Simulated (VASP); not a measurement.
# CsRb3Hg (Pm-3m) in VASP: single point with PBE

Aim: the single point of CsRb3Hg with PBE.

Program: VASP 6.6.1. These are calculated values, not measurements. Logs are shortened: lines on timing, memory, paths and dates and some standing lists are left out, and cuts for length are marked.

## Step 1: The cell of the first run

It takes space group Pm-3m (No. 221, cubic). Conventional cell: a = 5.741 Å, b = 5.741 Å, c = 5.741 Å, α = 90.00°, β = 90.00°, γ = 90.00°. Cs (site symmetry m-3m) has 12 Rb at 4.06 Å and 8 Hg at 4.97 Å within 5.3 Å. Hg (site symmetry m-3m) has 6 Rb at 2.87 Å within 3.8 Å. Rb (site symmetry 4/mmm) has 2 Hg at 2.87 Å within 3.8 Å.

## Step 2: Single point, PBE

Contents of POSCAR:

```
CsRb3Hg
1.0
    5.7414590000      0.0000000000      0.0000000000
    0.0000000000      5.7414590000      0.0000000000
    0.0000000000      0.0000000000      5.7414590000
Cs Hg Rb
1 1 3
Direct
    0.0000000000      0.0000000000      0.0000000000
    0.5000000000      0.5000000000      0.5000000000
    0.0000000000      0.5000000000      0.5000000000
    0.5000000000      0.0000000000      0.5000000000
    0.5000000000      0.5000000000      0.0000000000
```

Contents of INCAR.step1:

```
SYSTEM = CsRb3Hg
PREC     = Accurate       ! precision mode
ENCUT    = 400            ! plane-wave cutoff, eV
EDIFF    = 1E-6           ! SCF threshold, eV
ISMEAR   = -1             ! smearing method
SIGMA    = 0.1            ! smearing width, eV
LREAL    = .False.        ! projectors in reciprocal space
LASPH    = .True.         ! aspherical terms in the spheres
NELM     = 120            ! most SCF steps
ALGO     = Normal         ! electronic algorithm
ISIF     = 2              ! what is computed and relaxed
LWAVE    = .False.        ! write WAVECAR
LCHARG   = .True.         ! write CHGCAR
GGA      = PE             ! functional
NBANDS   = 32             ! bands
GGA_COMPAT= .False.      
NEDOS    = 2001           ! points of the DOS
LORBIT   = 11             ! projections on sites
```

Contents of KPOINTS.step1:

```
regular mesh
0
Gamma
  6 6 6
  0 0 0
```

Contents of INCAR.step2:

```
SYSTEM = CsRb3Hg
PREC     = Accurate       ! precision mode
ENCUT    = 400            ! plane-wave cutoff, eV
EDIFF    = 1E-6           ! SCF threshold, eV
ISMEAR   = -5             ! smearing method
SIGMA    = 0.1            ! smearing width, eV
LREAL    = .False.        ! projectors in reciprocal space
LASPH    = .True.         ! aspherical terms in the spheres
NELM     = 120            ! most SCF steps
ALGO     = Normal         ! electronic algorithm
ISIF     = 2              ! what is computed and relaxed
LWAVE    = .False.        ! write WAVECAR
LCHARG   = .False.        ! write CHGCAR
GGA      = PE             ! functional
LORBIT   = 11             ! projections on sites
NBANDS   = 32             ! bands
NEDOS    = 1001           ! points of the DOS
ICHARG   = 11             ! starting density
GGA_COMPAT= .False.
```

Contents of KPOINTS.step2:

```
regular mesh
0
Gamma
  9 9 9
  0 0 0
```

Potentials or basis: VASP PAW PBE potentials, release 64 (Cs_sv, Hg, Rb_sv).

On the command line:

```console
cat potpaw_PBE.64/Cs_sv/POTCAR potpaw_PBE.64/Hg/POTCAR potpaw_PBE.64/Rb_sv/POTCAR > POTCAR
cp INCAR.step1 INCAR
cp KPOINTS.step1 KPOINTS
mpirun -np 1 vasp_std > vasp.out
cp INCAR.step2 INCAR
cp KPOINTS.step2 KPOINTS
mpirun -np 1 vasp_std > vasp.out
```

OUTCAR:

```text
SYSTEM = CsRb3Hg
   PREC = Accurate
   ENCUT = 400
   EDIFF = 1E-6
   ISMEAR = -5
   LREAL = .False.
   LASPH = .True.
   NELM = 120
   ISIF = 2
   GGA = PE
   LORBIT = 11
   ICHARG = 11

 ion  position               nearest neighbor table
   1  0.000  0.000  0.000-   3 4.06   4 4.06   5 4.06   3 4.06   4 4.06   3 4.06   5 4.06   3 4.06
                             4 4.06   5 4.06   4 4.06   5 4.06
   2  0.500  0.500  0.500-   3 2.87   4 2.87   5 2.87   5 2.87   4 2.87   3 2.87
   3  0.000  0.500  0.500-   2 2.87   2 2.87   4 4.06   5 4.06   1 4.06   5 4.06   1 4.06   4 4.06
                             1 4.06   1 4.06   4 4.06   5 4.06   5 4.06   4 4.06
   4  0.500  0.000  0.500-   2 2.87   2 2.87   3 4.06   5 4.06   1 4.06   5 4.06   1 4.06   3 4.06
                             5 4.06   5 4.06   1 4.06   3 4.06   1 4.06   3 4.06
   5  0.500  0.500  0.000-   2 2.87   2 2.87   3 4.06   4 4.06   1 4.06   3 4.06   4 4.06   1 4.06
                             4 4.06   4 4.06   1 4.06   3 4.06   3 4.06   1 4.06

  LATTYP: Found a simple cubic cell.
 ALAT       =     5.7414590000

  Lattice vectors:

 A1 = (   5.7414590000,   0.0000000000,   0.0000000000)
 A2 = (   0.0000000000,   5.7414590000,   0.0000000000)
 A3 = (   0.0000000000,   0.0000000000,   5.7414590000)

Analysis of symmetry for initial positions (statically):
=====================================================================
 Subroutine PRICEL returns:
 Original cell was already a primitive cell.

 Routine SETGRP: Setting up the symmetry group for a
 simple cubic supercell.

 Subroutine GETGRP returns: Found 48 space group operations
 (whereof 48 operations were pure point group operations)
 out of a pool of 48 trial point group operations.

The static configuration has the point symmetry O_h .

Analysis of symmetry for dynamics (positions and initial velocities):
=====================================================================
 Subroutine PRICEL returns:
 Original cell was already a primitive cell.

 Routine SETGRP: Setting up the symmetry group for a
 simple cubic supercell.

 Subroutine GETGRP returns: Found 48 space group operations
 (whereof 48 operations were pure point group operations)
 out of a pool of 48 trial point group operations.

The dynamic configuration has the point symmetry O_h .

 Subroutine INISYM returns: Found 48 space group operations
 (whereof 48 operations are pure point group operations),
 and found     1 'primitive' translations

----------------------------------------------------------------------------------------

                                     Primitive cell

  volume of cell :     189.2635

  direct lattice vectors                    reciprocal lattice vectors
     5.741459000  0.000000000  0.000000000     0.174171757  0.000000000  0.000000000
     0.000000000  5.741459000  0.000000000     0.000000000  0.174171757  0.000000000
     0.000000000  0.000000000  5.741459000     0.000000000  0.000000000  0.174171757

  length of vectors
     5.741459000  5.741459000  5.741459000     0.174171757  0.174171757  0.174171757

  position of ions in fractional coordinates (direct lattice)
     0.000000000  0.000000000  0.000000000
     0.500000000  0.500000000  0.500000000
     0.000000000  0.500000000  0.500000000
     0.500000000  0.000000000  0.500000000
     0.500000000  0.500000000  0.000000000

  ion indices of the primitive-cell ions
   primitive index   ion index
                 1           1
                 2           2
                 3           3
                 4           4
                 5           5

----------------------------------------------------------------------------------------

 KPOINTS: regular mesh

Automatic generation of k-mesh.
 Grid dimensions read from file:
 generate k-points for:    9    9    9

 Generating k-lattice:

  Cartesian coordinates                     Fractional coordinates (reciprocal lattice)
     0.019352417  0.000000000  0.000000000     0.111111111  0.000000000  0.000000000
     0.000000000  0.019352417  0.000000000     0.000000000  0.111111111  0.000000000
     0.000000000  0.000000000  0.019352417     0.000000000  0.000000000  0.111111111

  Length of vectors
     0.019352417  0.019352417  0.019352417

  Shift w.r.t. Gamma in fractional coordinates (k-lattice)
     0.000000000  0.000000000  0.000000000

 TETIRR: Found    353 inequivalent tetrahedra from     4374

 Subroutine IBZKPT returns following result:
 ===========================================

 Found     35 irreducible k-points:

 Following reciprocal coordinates:
            Coordinates               Weight
  0.000000  0.000000  0.000000      1.000000
  0.111111  0.000000  0.000000      6.000000
  0.222222  0.000000  0.000000      6.000000
  0.333333  0.000000  0.000000      6.000000
  0.444444  0.000000  0.000000      6.000000
  0.111111  0.111111  0.000000     12.000000
[... 16 lines left out ...]
  0.333333  0.333333  0.111111     24.000000
  0.444444  0.333333  0.111111     48.000000
 [... further k-points ...]
   k-points           NKPTS =     35   k-points in BZ     NKDIM =     35   number of bands    NBANDS=     32
   number of dos      NEDOS =   1001   number of ions     NIONS =      5
   total plane-waves  NPLWV =  64000
   dimension x,y,z NGX =    40 NGY =   40 NGZ =   40
   dimension x,y,z NGXF=    80 NGYF=   80 NGZF=   80
   ions per type =               1   1   3
   NGX,Y,Z   is equivalent  to a cutoff of  11.58, 11.58, 11.58 a.u.
   NGXF,Y,Z  is equivalent  to a cutoff of  23.16, 23.16, 23.16 a.u.
 SYSTEM =  CsRb3Hg
   PREC   = accura    normal or accurate (medium, high low for compatibility)
   ISTART =      0    job   : 0-new  1-cont  2-samecut
   ICHARG =     11    charge: 1-file 2-atom 10-const
   ISPIN  =      1    spin polarized calculation?
   LNONCOLLINEAR =      F non collinear calculations
   LSORBIT =      F    spin-orbit coupling
   LASPH  =      T    aspherical Exc in radial PAW
   ENCUT  =  400.0 eV  29.40 Ry    5.42 a.u.   9.36  9.36  9.36*2*pi/ulx,y,z
   NELM   =    120;   NELMIN=  2; NELMDL=  0     # of ELM steps
   EDIFF  = 0.1E-05   stopping-criterion for ELM
   LREAL  =      F    real-space projection
   EDIFFG = 0.1E-04   stopping-criterion for IOM
   NSW    =      0    number of steps for IOM
   IBRION =     -1    ionic relax: 0-MD 1-quasi-New 2-CG
   NFREE  =      0    steps in history (QN), initial steepest desc. (CG)
   ISIF   =      2    stress and relaxation
   ISYM   =      2    0-nonsym 1-usesym 2-fastsym
   POTIM  = 0.5000    time-step for ionic-motion
   TEBEG  =    0.0;   TEEND  =   0.0 temperature during run
   PSTRESS=    0.0 pullay stress
   NELECT =      48.0000    total number of electrons
   NUPDOWN=      -1.0000    fix difference up-down
   EMIN   =  10.00;   EMAX   =-10.00  energy-range for DOS
   EFERMI =   0.00;   METHOD = LEGACY
   ISMEAR =    -5;   SIGMA  =   0.10  broadening in eV -4-tet -1-fermi 0-gaus
   EFERMI_NEDOS =   21; number of points for ismear=-14 and -15
   IALGO  =     38    algorithm
   IMIX   =      4    mixing-type and parameters
     AMIX     =   0.40;   BMIX     =  1.00
     AMIX_MAG =   1.60;   BMIX_MAG =  1.00
  volume/ion in A,a.u.               =      37.85       255.44
  Fermi-wavevector in a.u.,A,eV,Ry     =   1.036254  1.958237 14.610246  1.073823
  Thomas-Fermi vector in A             =   2.170636
   LORBIT       =     11    0 simple, 1 ext, 2 COOP (PROOUT), +10 PAW based schemes
   GGA     = PE    functional components
   LHFCALC =     F    Hartree Fock is set to
   AEXX    =    0.0000 exact exchange contribution
   IVDW    =     0    specifies the selected vdW correction
   LEPSILON=     F    determine dielectric tensor
   LRPA    =     F    only Hartree local field effects (RPA)
 non-spin polarized calculation
 Fermi weights with tetrahedron method with Bloechl corrections
  energy-cutoff  :      400.00
  volume of cell :      189.26
 maximum number of plane-waves:      3458
 NGX is ok and might be reduce to    40

 number of electron      48.0000001 magnetization

 Free energy of the ion-electron system (eV)
  ---------------------------------------------------
  ext. energy  EPLUGINS =         0.00000000
  ---------------------------------------------------
  free energy    TOTEN  =         0.32123178 eV

  energy without entropy =        0.32123178  energy(sigma->0) =        0.32123178

 E-fermi :   3.1098     XC(G=0):  -8.3013

 val. band max:        3.1266616707   @ k =   0.2222   0.2222   0.2222
 cond. band min:       3.1242680803   @ k =   0.3333   0.2222   0.2222
 fundamental gap:     -0.0023935904
 Fermi energy:         3.1098111694

 k-point     1 :       0.0000    0.0000    0.0000
  band No.  band energies     occupation
      1     -25.4562      2.00000
      2     -25.3740      2.00000
      3     -25.3740      2.00000
      4     -20.6995      2.00000
      5     -10.0577      2.00000
      6     -10.0577      2.00000
[... 24 lines left out ...]
     31       5.4590      0.00000
     32       7.1373      0.00000

 k-point     2 :       0.1111    0.0000    0.0000
  band No.  band energies     occupation
      1     -25.4537      2.00000
      2     -25.3756      2.00000
      3     -25.3740      2.00000
      4     -20.6996      2.00000
      5     -10.0723      2.00000
      6     -10.0480      2.00000
[... 24 lines left out ...]
     31       5.4701      0.00000
     32       6.9503      0.00000
[... 733 lines left out ...]
     31       5.3587      0.00000
     32       5.7606      0.00000

 k-point    24 :       0.4444    0.3333    0.1111
  band No.  band energies     occupation
      1     -25.4121      2.00000
      2     -25.3924      2.00000
      3     -25.3844      2.00000
      4     -20.6997      2.00000
      5     -10.4348      2.00000
      6      -9.9765      2.00000
[... 24 lines left out ...]
     31       5.2643      0.00000
     32       5.5429      0.00000

 [... further k-points ...]
[... 5 lines left out ...]
  --------------------------------------------------------------------------------------
  -------------------------------------------------------------------------------------
  Total       15.7109095     15.7109095     15.7109095      0.0000000      0.0000000      0.0000000
  in kB      132.9979986    132.9979986    132.9979986      0.0000000      0.0000000      0.0000000
  external PRESSURE =     132.9979986 kB  Pullay stress =       0.0000000 kB

 VOLUME and BASIS-vectors are now :
 -----------------------------------------------------------------------------
  energy-cutoff  :      400.00
  volume of cell :      189.26
      direct lattice vectors                 reciprocal lattice vectors
     5.741459000  0.000000000  0.000000000     0.174171757  0.000000000  0.000000000
     0.000000000  5.741459000  0.000000000     0.000000000  0.174171757  0.000000000
     0.000000000  0.000000000  5.741459000     0.000000000  0.000000000  0.174171757

 POSITION                                       TOTAL-FORCE (eV/Angst)
 -----------------------------------------------------------------------------------
      0.00000      0.00000      0.00000         0.000000      0.000000      0.000000
      2.87073      2.87073      2.87073         0.000000      0.000000      0.000000
      0.00000      2.87073      2.87073         0.000000      0.000000      0.000000
      2.87073      0.00000      2.87073         0.000000      0.000000      0.000000
      2.87073      2.87073      0.00000         0.000000      0.000000      0.000000
 -----------------------------------------------------------------------------------
    total drift:                               -0.000000      0.000000     -0.000000

  FREE ENERGIE OF THE ION-ELECTRON SYSTEM (eV)
  ---------------------------------------------------
  free  energy   TOTEN  =         0.3212317757 eV

  energy  without entropy=        0.3212317757  energy(sigma->0) =        0.32123178

 total charge

# of ion       s       p       d       tot
------------------------------------------
    1        1.870   4.636   0.076   6.582
    2        1.115   0.353   9.290  10.759
    3        2.001   5.288   0.079   7.369
    4        2.001   5.288   0.079   7.369
    5        2.001   5.288   0.079   7.369
--------------------------------------------------
tot          8.989  20.855   9.604  39.448
```

Wall time 2.2 min (1 thread of Intel Xeon (Emerald Rapids), shared host); peak memory 0.31 GiB.

Results:

| Item | Value |
| --- | --- |
| Valence electrons inside the program's atomic spheres | Cs 6.58; Hg 10.76; Rb 7.37 |

Caveat: spin-orbit coupling is left out, which moves the levels of the heavy elements.
